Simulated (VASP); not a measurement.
# Cs: single point with PBEsol

Crystal: Cs.

```
Cs
1.0
    -2.99661    2.99661    2.99661
     2.99661   -2.99661    2.99661
     2.99661    2.99661   -2.99661
Cs
1
Cartesian
  0.0000 0.0000 0.0000
```

* Program: VASP 6.6.1
* Task: single point
* Functional: PBEsol
* Potentials or basis: VASP PAW PBE potentials, release 64 (Cs_sv)
* Cutoff: 500 eV
* k mesh: 5 × 5 × 5
* Occupations: gaussian, width 0.05 eV
* Spin: no spin polarisation

| Quantity | Value |
| --- | --- |
| Pressure | 0.0 GPa |
| Band gap on the k mesh | zero (an odd number of electrons rules out a gap without spin polarisation) |

Levels at points of the mesh, in eV from the Fermi level:
| k point | band 1 | band 2 | band 3 | band 4 | band 5 | band 6 | band 7 | band 8 | band 9 |
| --- | --- | --- | --- | --- | --- | --- | --- | --- | --- |
| (0.00, 0.00, 0.00) | -23.89 | -10.60 | -10.60 | -10.60 | -1.83 | 2.46 | 2.46 | 2.46 | 3.38 |

Wall time 13 s on 1 thread of Intel(R) Xeon(R) Processor (Emerald Rapids), with other jobs on the host, peak memory 0.22 GiB.

Caveat: the PAW data sets were made with another functional, which shifts forces and pressure a little; spin-orbit coupling is left out, which moves the levels of the heavy elements.
